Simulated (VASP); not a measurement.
A run of VASP 6.6.1:

File INCAR:

```
SYSTEM = InSb
ALGO = Normal
EDIFF = 1E-6
ENCUT = 500
GGA = PE
GGA_COMPAT = .FALSE.
ISIF = 2
ISMEAR = 0
IVDW = 12
LASPH = .TRUE.
LCHARG = .FALSE.
LREAL = .FALSE.
LWAVE = .FALSE.
NBANDS = 16
NELM = 120
PREC = Accurate
SIGMA = 0.1
```

KPOINTS

```
k-points
0
G
  12 12 12
  0 0 0
```

Contents of POSCAR:

```
InSb
1.0
    0.0000000000      3.0284671528      3.0284671528
    3.0284671528      0.0000000000      3.0284671528
    3.0284671528      3.0284671528      0.0000000000
In Sb
1 1
Direct
    0.0000000000      0.0000000000      0.0000000000
    0.5000000000      0.5000000000      0.5000000000
```

Potentials or basis: VASP PAW PBE potentials, release 64 (In_d, Sb).

Launch:

```sh
$ cat potpaw_PBE.64/In_d/POTCAR potpaw_PBE.64/Sb/POTCAR > POTCAR
$ mpirun -np 1 vasp_std > vasp.out
```

Hardware: 1 thread of Intel(R) Xeon(R) 6975P-C (Granite Rapids), on a shared host.

Task: Estimate the wall time of this run.

Result: It took 18 s on 1 thread of Intel(R) Xeon(R) 6975P-C (Granite Rapids) (shared host), peak memory 0.22 GiB. Counts: scf iterations 12, k points 72.
